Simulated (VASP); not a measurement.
Runs of VASP 6.6.1 on Ni. The structure is that of space group Fm-3m (No. 225), or close to it. The cells are those of the table. 

```tsv
cell	gap on the mesh (eV)	pressure (GPa)	moment (μB)
a = 2.575 Å, angles 60.0°, 1 atom	none	-15.6	(a)
a = 2.463, b = 2.463, c = 2.425 Å, angles 60.5, 60.5, 59.0°, 1 atom	none	10.2	0.62
a = 2.444, b = 2.444, c = 2.425 Å, angles 60.3, 60.3, 59.5°, 1 atom	none	(b)	0.62
a = 2.425 Å, angles 60.0°, 1 atom	none	18.1	0.61
```

Alike in all rows: task single point; level PBE; potentials or basis VASP PAW PBE potentials, release 64 (Ni); spin collinear, ferromagnetic start; k mesh 22 × 22 × 22; cutoff (eV) 520; smearing gaussian 0.15 eV.

Problem. Estimate the missing entries.

Solution. (a) 0.65; (b) 14.0.

Caveats: the cell stands under pressure (at least some runs); the cell stands under tension (at least some runs).

A gap of «none» marks levels without a gap at the run's occupations.

Cost: 4 timed runs behind this (PBE single point) needed 46 s to 1.8 min of wall time each, on one MPI rank of Intel Xeon 6975P-C (Granite Rapids). Launch command: `mpirun -np 1 vasp_std > vasp.out`. The hosts were shared with other jobs.
